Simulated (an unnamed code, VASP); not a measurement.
# One calculation of LiF, two programs

File INCAR:

```
ALGO = Normal
EDIFF = 1E-6
ENCUT = 520
GGA = PE
ISIF = 2
ISMEAR = 0
LASPH = T
LCHARG = F
LREAL = F
LWAVE = F
NBANDS = 12
NELM = 100
PREC = Accurate
SIGMA = 0.1
```

The input KPOINTS:

```
k-points
0
Gamma
  8 8 8
```

The input POSCAR:

```
LiF
1.0
    0.0000000000      2.0343030395      2.0343030395
    2.0343030395      0.0000000000      2.0343030395
    2.0343030395      2.0343030395      0.0000000000
Li F
1 1
Direct
    0.5000000000      0.5000000000      0.5000000000
    0.0000000000      0.0000000000      0.0000000000
```

Input for the unnamed code:

```yaml
crystal:
  lattice:
    - [0.0, 2.0343030395, 2.0343030395]
    - [2.0343030395, 0.0, 2.0343030395]
    - [2.0343030395, 2.0343030395, 0.0]
  atoms:
    - { symbol: Li, position: [0.5, 0.5, 0.5] }
    - { symbol: F, position: [0.0, 0.0, 0.0] }
basis:
  ecutwfc: 420
kpoints:
  mp_grid: { grid: [8, 8, 8] }
hamiltonian:
  xc: pbe
scf:
  occupations: { method: gaussian, width: 0.1 }
  lower_state_search: "off"
output:
  forces: true
  stress: true
  eigenvalues: true
```

Change from the starting cell: the structure that the rattled cell fell into.

Alike in both runs: task single point; functional PBE; k mesh 8 × 8 × 8; occupations gaussian, width 0.1 eV; no spin polarisation.

|  | VASP | unnamed code |
| --- | --- | --- |
| version | VASP 6.6.1 | unnamed code |
| potentials or method | VASP PAW PBE potentials, release 64 (Li_sv, F) | scalar-relativistic, plane waves, PAW |
| plane-wave cutoff (eV) | 520 | 420 |
| valence electrons in the cell | 10 | 10 |

```tsv
	VASP	unnamed code	unnamed code less VASP
gap on the k mesh at the Fermi level (eV)	8.83	8.83	+0.002
least direct gap on the mesh (eV)	8.83	8.83	+0.002
```

The functional is the same, so the differences come from potentials, cutoffs and numerics.

Noted on VASP's run: the cutoff is under 1.25 times that of the potentials, so the pressure is a little rough.

How long it took:

|  | unnamed code | VASP |
| --- | --- | --- |
| wall time | 0.54 s | not given |
| run on | 1 thread | 1 core |
| processor | Arm Neoverse V1 | Intel Xeon Platinum 8259CL (Skylake/Cascade Lake) |
| launch command | `dft run input.yaml --threads 1 --pin off --max-ram 2560MiB --backend cpu --events-out ev --progress --plain --runs-dir out` | `mpirun -np 1 vasp_std > vasp.out` |

Each time is that of a single run on a shared host, so it is rough. A run may also have computed things that aren't shown. The unnamed code was a development build. These times show the scale of the cost.
